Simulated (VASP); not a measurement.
Input of a VASP 6.6.1 run:

The input INCAR:

```
ALGO = Normal ; EDIFF = 1E-6
ENCUT = 600 ; GGA = PE
GGA_COMPAT = False ; ISIF = 2
ISMEAR = 0 ; LASPH = True
LCHARG = False ; LMAXMIX = 6
LREAL = False ; LWAVE = False
NBANDS = 28 ; NELM = 200
PREC = Accurate ; SIGMA = 0.1
```

File KPOINTS:

```
k-points
0
Gamma
  4 4 4
```

The input POSCAR:

```
Ho3F2
1.0
    4.6052104600      0.0000000000      0.0000000000
    0.0000000000      4.6052104600      0.0000000000
    0.0000000000      0.0000000000      4.6052104600
Ho F
3 2
Direct
    0.5000000000      0.0000000000      0.0000000000
    0.0000000000      0.5000000000      0.0000000000
    0.0000000000      0.0000000000      0.5000000000
    0.5000000000      0.5000000000      0.5000000000
    0.0000000000      0.0000000000      0.0000000000
```

Potentials or basis: VASP PAW PBE potentials, release 64 (Ho_3, F), 4f in core.

Command:

```console
$ cat potpaw_PBE.64/Ho_3/POTCAR potpaw_PBE.64/F/POTCAR > POTCAR
$ mpirun -np 1 vasp_std > vasp.out
```

Problem. Estimate the pressure.

Solution. 8.6 GPa.

Problem. Estimate the band gap on the k mesh.

Solution. Zero (an odd number of electrons rules out a gap without spin polarisation).

Caveat: the cell stands under pressure; spin-orbit coupling is left out, which moves the levels of the heavy elements; the 4f electrons are frozen in the core, so they carry no moment and show no levels; the run has no spin polarisation. Spin polarisation is off, so any magnetic state and its effect on volume and gap are missing.

The PBE single point behind this (5 atoms in its input) needed 29 s (wall time) on one MPI rank of Intel Xeon Platinum 8488C (Sapphire Rapids). The host was shared with other jobs, which can slow a run.
